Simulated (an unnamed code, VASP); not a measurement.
# TiCuF4: VASP beside the unnamed code

```
CELL_PARAMETERS angstrom
3.76423 0.00000 0.00000
-1.88212 3.25992 0.00000
0.00000 0.00000 6.88190
ATOMIC_POSITIONS crystal
Ti 0.00000 0.00000 0.50000
Cu 0.00000 0.00000 0.00000
F 0.33333 0.66667 0.68948
F 0.33333 0.66667 0.31052
F 0.66667 0.33333 0.31052
F 0.66667 0.33333 0.68948
```

Alike in both runs: task relaxation of cell and atoms; functional PBE; k mesh 4 × 4 × 2; occupations gaussian, width 0.15 eV; collinear spin.

```csv
,VASP,unnamed code
version,VASP 6.6.1,unnamed code
potentials or method,"VASP PAW PBE potentials, release 64 (Ti_sv, Cu, F)","scalar-relativistic, plane waves, PAW"
plane-wave cutoff (eV),600,420
valence electrons in the cell,51,59
```

```csv
,VASP,unnamed code,unnamed code less VASP
"gap on the k mesh at the Fermi level, each at its own relaxed structure (eV)",0.40,0.40,0.000
net moment per atom (μB),0.17,0.17,0.000
size of the moment on the site where the two differ most (μB),0.76,0.70,-0.061
relaxed volume (Å³/atom),10.50,10.51,+0.012
relaxed length of the cell vector where the two differ most in proportion (Å),3.709,3.711,+0.0020
```

Site moments also hang on the region over which each program counts them. VASP's potentials hold 51 valence electrons a cell and the unnamed code's 59, so a difference there can come from the potentials and not from the codes.

The k mesh is coarse, so the values compare programs but aren't converged. Noted on VASP's run: the volume moved by over 15 %.

Cost of the runs:

|  | VASP | unnamed code |
| --- | --- | --- |
| wall time | not given | 42 s |
| run on | 1 core | 1 thread |
| processor | virtual AMD Turin | Arm Neoverse V1 |
| launch command | `mpirun -np 1 vasp_std > vasp.out` | `dft run input.yaml --threads 1 --pin off --max-ram 2560MiB --backend cpu --events-out ev --progress --plain --runs-dir out` |

Each time is that of a single run on a shared host, so it is rough. The unnamed code's time covers its whole relaxation, of 10 steps. The unnamed code was a development build.
